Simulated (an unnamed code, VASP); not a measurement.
**Two plane-wave programs on Si**

```xyz
6
Lattice="2.7155 -2.7155 0.0000 2.7155 0.0000 -2.7155 8.0290 8.0290 8.0290" Properties=species:S:1:pos:R:3 pbc="T T T"
Si    6.5622    1.1313    1.1313
Si    3.8467   -1.5842    1.1313
Si    6.5622    3.8467    3.8467
Si    7.9199    2.4890    2.4890
Si    7.9199   -0.2265   -0.2265
Si    2.4890   -0.2265   -0.2265
```

Alike in both runs: task single point; functional r2SCAN; k mesh 8 × 8 × 3; occupations gaussian, width 0.05 eV; no spin polarisation.

|  | VASP | unnamed code |
| --- | --- | --- |
| version | VASP 6.6.1 | unnamed code |
| potentials or method | VASP PAW PBE potentials, release 64 (Si) | scalar-relativistic, plane waves, PAW |
| plane-wave cutoff (eV) | 520 | 500 |
| valence electrons in the cell | 24 | 24 |

The unnamed code gave:

```
gap on the k mesh at the Fermi level (eV) : 0.11
least direct gap on the mesh (eV)         : 0.14
rms of the force components (eV/Å)        : 0.383
```

Task: Estimate VASP's values.

Result: gap on the k mesh at the Fermi level (eV): 0.11; least direct gap on the mesh (eV): 0.14; rms of the force components (eV/Å): 0.388.

VASP's potentials were made for PBE, not for r2SCAN. Atom by atom the forces differ by 0.007 eV/Å (rms over components). With one functional, cell and mesh, what is left measures potentials, basis and numerics.

Cost of the runs:

- unnamed code: 8.6 s of wall time on 2 threads of an Arm Neoverse V1, started by `dft run input.yaml --threads 2 --pin off --max-ram 5120MiB --backend cpu --events-out ev --progress --plain --runs-dir out`.

Each time is that of a single run on a shared host, so it is rough. A run may also have computed things that aren't shown. The unnamed code was a development build.
